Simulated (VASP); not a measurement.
A run of VASP 6.6.1 is set up as follows.

File INCAR:

```
PREC = Accurate
ENCUT = 600
EDIFF = 1E-6
ISMEAR = 0
SIGMA = 0.05
LREAL = False
LASPH = True
NELM = 120
ALGO = Normal
ISIF = 2
LWAVE = False
LCHARG = False
GGA = PE
NBANDS = 16
GGA_COMPAT = False
```

The input KPOINTS:

```
Automatic mesh
0
Gamma
  9 9 6
```

The input POSCAR:

```
MgO
1.0
    3.5209170554      0.0000000000      0.0000000000
   -1.7604585277      3.0492036146      0.0000000000
    0.0000000000      0.0000000000      4.0267000000
Mg O
2 2
Direct
    0.6666666667      0.3333333333      0.7500000000
    0.3333333333      0.6666666667      0.2500000000
    0.6666666667      0.3333333333      0.2500000000
    0.3333333333      0.6666666667      0.7500000000
```

Potentials or basis: VASP PAW PBE potentials, release 64 (Mg, O).

Command:

```console
$ cat potpaw_PBE.64/Mg/POTCAR potpaw_PBE.64/O/POTCAR > POTCAR
$ mpirun -np 1 vasp_std > vasp.out
```

(1) Predict the band gap on the k mesh.

(2) Estimate the pressure.

## Answers

(1) 3.58 eV.

(2) 7.3 GPa.

Caveat: the stress differs along the axes, from 3 to 15 GPa.

Time and hardware: the PBE single point behind this (4 atoms in its input) took 42 s on one MPI rank of Intel Xeon 8259CL. The host was shared, so the time is rough.
